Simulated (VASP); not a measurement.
**SiGe3Ru2: relaxation of cell and atoms with PBE**

Crystal: SiGe3Ru2.

```xyz
12
Lattice="6.0248 0.0000 0.0000 -3.0124 5.2176 0.0000 0.0000 0.0000 7.0380" Properties=species:S:1:pos:R:3 pbc="T T T"
Si    0.0000    0.0000    1.7595
Si    0.0000    0.0000    5.2785
Ge    1.3268    2.7124    1.7595
Ge    0.0000    5.0105    1.7595
Ge   -1.3268    2.7124    1.7595
Ge    1.6856    2.5052    5.2785
Ge    3.0124    0.2072    5.2785
Ge    4.3392    2.5052    5.2785
Ru    0.0000    3.4784    3.8030
Ru    0.0000    3.4784    6.7540
Ru    3.0124    1.7392    3.2350
Ru    3.0124    1.7392    0.2840
```

The cell was generated, and may not be a known phase.

| Property | Result |
| --- | --- |
| Program | VASP 6.6.1 |
| Task | relaxation of cell and atoms |
| Functional | PBE |
| Potentials or basis | VASP PAW PBE potentials, release 64 (Si, Ge_d, Ru_pv) |
| Cutoff | 600 eV |
| k mesh | 6 × 6 × 6 |
| Occupations | gaussian, width 0.1 eV |
| Spin | no spin polarisation |
| Dipole correction | no |
| Further INCAR settings | ALGO = Fast; EDIFF = 1e-07; IBRION = 2; EDIFFG = -0.01; NSW = 100; ISIF = 3 |

```
Relaxed volume                        : 18.51 Å³/atom
Relaxed cell                          : a = 6.059 Å, b = 6.059 Å, c = 6.987 Å, α = 90.00°, β = 90.00°, γ = 120.00°
Space group after relaxing (to 0.1 Å) : P6_3/mmc (No. 194)
Energy gained by relaxing             : 0.5 meV/atom
Ionic steps                           : 7
Pressure after relaxing               : 0.0 GPa
Largest force after relaxing          : 0.006 eV/Å
Band gap on the k mesh                : zero (bands 74 and 75 overlap by 1.02 eV)
```

Forces on the atoms (eV/Å):
```
Si   0.000  0.000  0.000
Si   0.000  0.000  0.000
Ge  -0.005  0.003  0.000
Ge   0.000 -0.006  0.000
Ge   0.005  0.003  0.000
Ge   0.005 -0.003  0.000
Ge   0.000  0.006  0.000
Ge  -0.005 -0.003  0.000
Ru   0.000  0.000  0.001
Ru   0.000  0.000 -0.001
Ru   0.000  0.000 -0.001
Ru   0.000  0.000  0.001
```

Step by step:
```
step  energy change (eV)  largest force (eV/Å)  pressure (GPa)  volume (Å³)
   1              0.0000                0.0534            0.20       221.24
   2             -0.0037                0.0146           -0.09       221.97
   3             -0.0046                0.0327           -0.33       222.59
   4             -0.0053                0.0360            0.20       221.88
   5             -0.0057                0.0278            0.01       222.13
   6             -0.0059                0.0145            0.02       222.14
   7             -0.0060                0.0060            0.03       222.15
```

Final structure:
```
Si Ge Ru
1.0
     6.05903    0.00000    0.00000
    -3.02952    5.24728    0.00000
     0.00000    0.00000    6.98725
Si Ge Ru
2 6 4
Cartesian
  0.0000 0.0000 1.7468
  0.0000 0.0000 5.2404
  1.3358 2.7270 1.7468
  0.0000 5.0406 1.7468
  -1.3358 2.7270 1.7468
  1.6937 2.5203 5.2404
  3.0295 0.2067 5.2404
  4.3653 2.5203 5.2404
  0.0000 3.4982 3.7731
  0.0000 3.4982 6.7077
  3.0295 1.7491 3.2141
  3.0295 1.7491 0.2795
```

Levels at points of the mesh, in eV from the Fermi level:
| k point | band 71 | band 72 | band 73 | band 74 | band 75 | band 76 | band 77 | band 78 |
| --- | --- | --- | --- | --- | --- | --- | --- | --- |
| (0.00, 0.00, 0.00) | -1.07 | -1.04 | -0.72 | -0.70 | -0.70 | -0.37 | 1.09 | 1.09 |
| (0.50, 0.00, 0.00) | -0.86 | -0.57 | -0.49 | 0.09 | 0.18 | 0.39 | 0.51 | 0.74 |
| (0.00, 0.00, 0.50) | -0.34 | -0.34 | -0.21 | -0.21 | -0.21 | -0.21 | 0.43 | 0.43 |
| (0.50, 0.00, 0.50) | -0.72 | -0.72 | 0.32 | 0.32 | 0.56 | 0.56 | 0.62 | 0.62 |

It took 40 min on 4 MPI ranks on Oxide Virtual Turin-like Processor, with other jobs on the host, peak memory 0.7 GiB a rank.
